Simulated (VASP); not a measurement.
Zr, 1 atom in the cell. The structure is trigonal, space group R-3m (No. 166). Conventional cell: a = 5.094 Å, b = 5.094 Å, c = 3.166 Å, α = 90.00°, β = 90.00°, γ = 120.00°. Zr (site symmetry -3m) has 14 Zr at 3.12 to 3.62 Å within 4.1 Å. This isn't the form of Zr at room conditions, which is hcp. This cell differs from its parent crystal: equal xy, yz and zx shear strains of +1 %.

```yaml
Program: VASP 6.6.1
Task: electric field gradients
Functional: LDA
Potentials_or_basis: VASP PAW LDA potentials, release 64 (Zr_sv)
Cutoff: 520 eV
k_mesh: 16 × 16 × 16
Occupations: fermi-dirac, width 0.03 eV
Spin: no spin polarisation
Dipole_correction: no
Further_INCAR_settings: ALGO = Normal; EDIFF = 1e-08; NBANDS = 12
```

Potentials or basis: VASP PAW LDA potentials, release 64 (Zr_sv).

Command:

```bash
$ cat potpaw_LDA.64/Zr_sv/POTCAR > POTCAR
$ mpirun -np 1 vasp_std > vasp.out
```

Hardware: 1 thread of Intel(R) Xeon(R) 6975P-C (Granite Rapids) (shared host).

Problem. Estimate the wall time of this run.

Solution. Wall time 26 s on 1 thread of Intel(R) Xeon(R) 6975P-C (Granite Rapids) (shared host), peak memory 0.22 GiB. Counts: scf iterations 13, k points 417.
